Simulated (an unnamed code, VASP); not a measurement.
# Two plane-wave programs on Ag

Contents of INCAR:

```
SYSTEM = Ag
  AGGAC = 1.0
  AGGAX = 1.0
  ALDAC = 0.0
  ALDAX = 1.0
  ALGO = Normal
  EDIFF = 1E-6
  EDIFFG = -0.01
  ENCUT = 600
  GGA = B5
  IBRION = 2
  ISIF = 3
  ISMEAR = -1
  LASPH = .TRUE.
  LCHARG = .FALSE.
  LREAL = .FALSE.
  LWAVE = .FALSE.
  NELM = 80
  NSW = 80
  PREC = Accurate
  SIGMA = 0.1
```

File KPOINTS:

```
k-points
0
G
  8 8 11
  0 0 0
```

The input POSCAR:

```
Ag
1.0
    4.5850386948      0.0000000000      0.0000000000
   -2.2925193474      3.9707599870      0.0000000000
    0.0000000000      0.0000000000      2.8106287199
Ag
3
Direct
    0.0000000000      0.0000000000      0.0000000000
    0.3333333333      0.6666666667      0.5000000000
    0.6666666667      0.3333333333      0.5000000000
```

Input for the unnamed code:

```yaml
crystal:
  lattice:
    - [4.5850386948, 0.0, 0.0]
    - [-2.2925193474, 3.970759987, 0.0]
    - [0.0, 0.0, 2.8106287199]
  atoms:
    - { symbol: Ag, position: [0.0, 0.0, 0.0] }
    - { symbol: Ag, position: [0.3333333333, 0.6666666667, 0.5] }
    - { symbol: Ag, position: [0.6666666667, 0.3333333333, 0.5] }
hamiltonian:
  xc: blyp
  pseudopotentials:
    kind: paw
    paw:
      Ag: "pseudopotentials/Ag.paw"
basis:
  ecutwfc: 420
  fft_grid_basis: typed
kpoints:
  mp_grid: { grid: [8, 8, 11], shift: [0, 0, 0] }
magnetization:
  spin_polarized: false
scf:
  occupations: { method: fermi_dirac, width: 0.1 }
relax:
  max_steps: 60
  f_tol: 0.01
  cell: {}
```

Alike in both runs: task relaxation of cell and atoms; functional BLYP; k mesh 8 × 8 × 11; occupations fermi-dirac, width 0.1 eV; no spin polarisation.

```csv
,VASP,unnamed code
version,VASP 6.6.1,unnamed code
potentials or method,"VASP PAW PBE potentials, release 64 (Ag), cutoff 600 eV","plane waves (420 eV) with PAW, scalar-relativistic"
valence electrons in the cell,33,57
```

The unnamed code gave:

```
relaxed volume (Å³/atom)                                     : 19.73
relaxed cell length with the largest relative difference (Å) : 4.850
```

Q: Which values does VASP return?

A: Relaxed volume (Å³/atom): 19.77; relaxed cell length with the largest relative difference (Å): 4.855.

VASP's potentials were made for PBE, not for BLYP. VASP's potentials hold 33 valence electrons a cell and the unnamed code's 57, so a difference there can come from the potentials and not from the codes.

Noted on VASP's run: the volume moved by over 15 %.

Run times:

- unnamed code: 12 s of wall time on 2 threads of an Arm Neoverse V2.

Each run was timed once on a shared host, so it is rough. The unnamed code's time covers its whole relaxation, of 6 steps. The unnamed code was a development build. These times show the scale of the cost.
